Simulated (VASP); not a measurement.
A run of VASP 6.6.1 is set up as follows.

POSCAR

```
H3CN
1.0
    7.6630940000      0.0000000000      0.0000000000
    0.0000000000      7.6630940000      0.0000000000
    0.0000000000      0.0000000000      7.6630940000
N C H
6 6 18
Direct
    0.3503545696      0.4487221480      1.1526153796
    0.4364294631      0.4421582196      1.0404674665
    0.6574107012      0.8969353632      0.7385267622
    0.5865776930      0.8275378065      0.6373274294
    0.7205966676      0.2180320377      0.2825621087
    0.7802984017      0.2106459871      0.4155893168
    0.1796532836      0.5365195833      0.6449875207
   -0.0003784372      0.5393121890      0.7382657710
    0.8338146446      0.6213547687      0.2440659086
    0.9007588841      0.7922648476      0.2154221258
    0.3485537304      0.9486638165      0.2494684262
    0.3179655633      0.9602518252      0.0528376658
    0.2343439869      0.4125226703      0.6157434582
    0.1750337396      0.6049514726      0.5244226418
    0.2857723003      0.6001753339      0.7106920521
   -0.0319453213      0.6779507076      0.7620942664
   -0.1071238327      0.4925164692      0.6577891384
   -0.0018530374      0.4729812788      0.8652510331
    0.8039572528      0.5653199608      0.1089377215
    0.9274713321      0.5408650866      0.3185397439
    0.7060594585      0.6164220353      0.3116495765
    0.9227473916      0.8814063876      0.3333379442
    1.0280312365      0.7863142485      0.1463247091
    0.8181290742      0.8842903402      0.1491825626
    0.3317719971      1.0787157250      0.3037676427
    0.2507733821      0.8754427389      0.3189442802
    0.4743645321      0.8881660593      0.2897132673
    0.3174827296      0.8375337690     -0.0251726000
    0.1918154730      1.0227070163      0.0167817333
    0.4092733301      1.0522903673     -0.0170688236
```

File INCAR.step1:

```
SYSTEM = H3CN
PREC = Accurate ; ENCUT = 580
ISMEAR = -1 ; SIGMA = 0.05
LREAL = .False. ; LASPH = .True.
NELM = 120 ; NBANDS = 57
GGA = PE ; ALGO = Normal
EDIFF = 1E-5 ; LWAVE = .True.
LCHARG = .False. ; GGA_COMPAT = .False.
```

File INCAR.step2:

```
SYSTEM = H3CN
PREC = Accurate ; ENCUT = 580
EDIFF = 1E-6 ; ISMEAR = -1
SIGMA = 0.05 ; LREAL = .False.
LASPH = .True. ; NELM = 120
ALGO = Normal ; ISIF = 2
LWAVE = .False. ; LCHARG = .False.
METAGGA = R2SCAN ; LMIXTAU = .True.
NBANDS = 57 ; ISTART = 1
GGA_COMPAT = .False.
```

The input KPOINTS:

```
regular mesh
0
Gamma
  1 1 1
  0 0 0
```

Potentials or basis: VASP PAW PBE potentials, release 64 (N, C, H).

The run is started by

```bash
$ cat potpaw_PBE.64/N/POTCAR potpaw_PBE.64/C/POTCAR potpaw_PBE.64/H/POTCAR > POTCAR
$ cp INCAR.step1 INCAR
$ mpirun -np 1 vasp_gam > vasp.out
$ cp INCAR.step2 INCAR
$ mpirun -np 1 vasp_gam > vasp.out
```

Task: Predict the largest force.

Result: 4.741 eV/Å.

Task: Estimate the pressure.

Result: 0.6 GPa.

Stress tensor (GPa, compression positive):
```
 0.07  1.17 -0.27
 1.17  1.65  0.27
-0.27  0.27  0.01
```

Caveat: the k points lie up to 0.82 Å⁻¹ apart, too coarse for converged energies, forces and pressures; the standard files for N, O and F lose accuracy on very short bonds; the atoms stand as in a frame of molecular dynamics; the PAW data sets were made with another functional, which shifts forces and pressure a little.

Time and hardware: the r2SCAN single point behind this (30 atoms in its input) took 12 min on one MPI rank of Intel Xeon 8259CL. The host was shared with other jobs.
